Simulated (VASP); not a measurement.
## YbB2: single point with r2SCAN

Crystal: YbB2.

```xyz
3
Lattice="3.2196 0.0000 0.0000 -1.6098 2.7883 0.0000 0.0000 0.0000 3.6963" Properties=species:S:1:pos:R:3 pbc="T T T"
Yb    0.0000    0.0000    0.0000
B    -0.0002    1.8589    1.8481
B     1.6096    0.9293    1.8481
```

```json
{
  "Program": "VASP 6.6.1",
  "Task": "single point",
  "Functional": "r2SCAN",
  "Potentials or basis": "VASP PAW PBE potentials, release 64 (Yb, B)",
  "Cutoff": "520 eV",
  "k mesh": "6 × 6 × 5",
  "Occupations": "fermi-dirac, width 0.1 eV",
  "Spin": "no spin polarisation",
  "Dipole correction": "no",
  "Further INCAR settings": "ALGO = Normal; EDIFF = 1e-06; NBANDS = 22"
}
```

```yaml
Pressure: 7.1 GPa
Band_gap_on_the_k_mesh: zero (bands 15 and 16 overlap by 1.26 eV)
```

Stress tensor (GPa, compression positive):
```
 4.39  0.00  0.00
 0.00  4.38  0.00
 0.00  0.00 12.47
```

Levels at points of the mesh, in eV from the Fermi level:
| k point | band 13 | band 14 | band 15 | band 16 | band 17 | band 18 |
| --- | --- | --- | --- | --- | --- | --- |
| (0.00, 0.00, 0.00) | -0.55 | -0.49 | -0.02 | 0.08 | 6.59 | 7.12 |
| (0.50, 0.00, 0.00) | -0.43 | -0.40 | -0.04 | 0.10 | 3.93 | 6.24 |
| (0.00, 0.50, 0.00) | -0.43 | -0.40 | -0.04 | 0.10 | 3.93 | 6.24 |

Run time: 110 s on 1 thread of AMD EPYC 9R45 96-Core Processor (Zen 5), on a shared host, peak memory 0.15 GiB.

Caveat: the k points lie up to 0.38 Å⁻¹ apart, too coarse for converged energies and pressures of a metal; the PAW data sets were made with another functional, which shifts forces and pressure a little; spin-orbit coupling is left out, which moves the levels of the heavy elements. Spin polarisation is off, so any magnetic state and its effect on volume and gap are missing.
